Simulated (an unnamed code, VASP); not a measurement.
**MgGeSb2: VASP beside the unnamed code**

```xyz
8
Lattice="4.5662 0.0000 0.0000 0.0000 4.5662 0.0000 0.0000 0.0000 13.3933" Properties=species:S:1:pos:R:3 pbc="T T T"
Mg    2.2831    0.0000   11.6694
Mg    0.0000    2.2831    1.7239
Sb    2.2831    2.2831    0.0000
Sb    0.0000    0.0000    3.5108
Sb    2.2831    2.2831    6.6966
Sb    0.0000    0.0000    9.8825
Ge    2.2831    0.0000    5.0781
Ge    0.0000    2.2831    8.3151
```

Alike in both runs: task single point; functional PBE; k mesh 6 × 6 × 2; occupations fermi-dirac, width 0.02 eV; no spin polarisation.

|  | VASP | unnamed code |
| --- | --- | --- |
| version | VASP 6.6.1 | unnamed code |
| potentials or method | VASP PAW PBE potentials, release 64 (Mg, Sb, Ge_d) | plane waves, PAW |
| plane-wave cutoff (eV) | 520 | 420 |
| valence electrons in the cell | 52 | 108 |

```tsv
	VASP	unnamed code	unnamed code less VASP
pressure (GPa)	-1.9	-1.9	-0.02
rms of the force components (eV/Å)	0.016	0.020	+0.0034
```

VASP's potentials hold 52 valence electrons a cell and the unnamed code's 108, so a difference there can come from the potentials and not from the codes.

Spin-orbit coupling is off throughout.

Cost of the runs:

- unnamed code: 9.9 s of wall time on 2 threads of an Arm Neoverse V2, started by `dft run input.yaml --threads 2 --pin off --max-ram 3686MiB --backend cpu --events-out ev --progress --plain --runs-dir out`.

Each run was timed once on a shared host, so it is rough. A time includes anything else that the run computed. The unnamed code was a development build.
